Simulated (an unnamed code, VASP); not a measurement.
As in VASP and in the unnamed code

```
CELL_PARAMETERS angstrom
1.88080 1.08588 3.51406
-1.88080 1.08588 3.51406
0.00000 -2.17176 3.51406
ATOMIC_POSITIONS crystal
As 0.22600 0.22600 0.22600
As 0.77400 0.77400 0.77400
```

Alike in both runs: functional PBEsol-based screened hybrid with a share of 0.25 of exact exchange and HFSCREEN = 0.207; k mesh 5 × 5 × 5; occupations fermi-dirac, width 0.05 eV; no spin polarisation.

|  | VASP | unnamed code |
| --- | --- | --- |
| version | VASP 6.6.1 | unnamed code |
| potentials or method | VASP PAW PBE potentials, release 64 (As) | unnamed-code PAW |
| plane-wave cutoff (eV) | 520 | 420 |
| valence electrons in the cell | 10 | 30 |
| task | single point | band structure |

VASP gave:

```
pressure (GPa)                                                : -1.7
traceless stress, the component that is largest in VASP (GPa) : -0.65
rms of the force components (eV/Å)                            : 0.039
```

Question: What did the unnamed code give for the same quantities?

Answer: Pressure (GPa): -1.5; traceless stress, the component that is largest in VASP (GPa): -0.69; rms of the force components (eV/Å): 0.041.

VASP's potentials were made for PBE, not for PBEsol-based screened hybrid. Atom by atom the forces differ by 0.002 eV/Å (rms over components). VASP's potentials hold 10 valence electrons a cell and the unnamed code's 30, so a difference there can come from the potentials and not from the codes.

Time and hardware:

|  | VASP | unnamed code |
| --- | --- | --- |
| wall time | not given | 34 s |
| run on | 1 core | 2 threads |
| processor | Intel Xeon Platinum 8259CL (Skylake/Cascade Lake) | AMD EPYC 7R13 (Zen 3) |
| GPUs | none | 1 NVIDIA H100 GPU |
| launch command | `mpirun -np 1 vasp_std > vasp.out` | not recorded |

Each time is that of a single run on a host shared with other jobs, which can slow it. A run may also have computed things that aren't shown. The unnamed code was a development build.
